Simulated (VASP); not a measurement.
# FeNi3: single point with PBE

FeNi3:

```
CELL_PARAMETERS angstrom
3.54345 0.00000 0.00000
0.00000 3.54345 0.00000
0.00000 0.00000 3.54345
ATOMIC_POSITIONS crystal
Fe 0.00000 0.00000 0.00000
Ni 0.00000 0.50000 0.50000
Ni 0.50000 0.00000 0.50000
Ni 0.50000 0.50000 0.00000
```

* Program: VASP 6.6.1
* Task: single point
* Functional: PBE
* Potentials or basis: VASP PAW PBE potentials, release 64 (Fe, Ni)
* Cutoff: 520 eV
* k mesh: 12 × 12 × 12
* Occupations: gaussian, width 0.05 eV
* Spin: no spin polarisation

```yaml
Pressure: -7.9 GPa
Band_gap_on_the_k_mesh: zero (bands 19 and 20 overlap by 1.03 eV)
```

Levels at points of the mesh, in eV from the Fermi level:
| k point | band 16 | band 17 | band 18 | band 19 | band 20 | band 21 | band 22 | band 23 |
| --- | --- | --- | --- | --- | --- | --- | --- | --- |
| (0.00, 0.00, 0.00) | -0.02 | 0.33 | 0.33 | 0.64 | 0.64 | 0.64 | 2.60 | 2.60 |
| (0.50, 0.00, 0.00) | -0.64 | -0.64 | -0.58 | -0.29 | -0.05 | -0.02 | 0.63 | 8.01 |
| (0.50, 0.50, 0.00) | -1.03 | -0.93 | -0.49 | -0.38 | -0.38 | 1.26 | 1.26 | 1.85 |
| (0.50, 0.50, 0.50) | -0.23 | -0.10 | -0.10 | -0.10 | 0.31 | 0.31 | 0.31 | 0.36 |

It took 3.1 min on 1 thread of Intel Xeon 8259CL, with other jobs on the host, peak memory 0.22 GiB.

Caveat: the cell stands under tension; the run has no spin polarisation. Spin polarisation is off, so any magnetic state and its effect on volume and gap are missing.
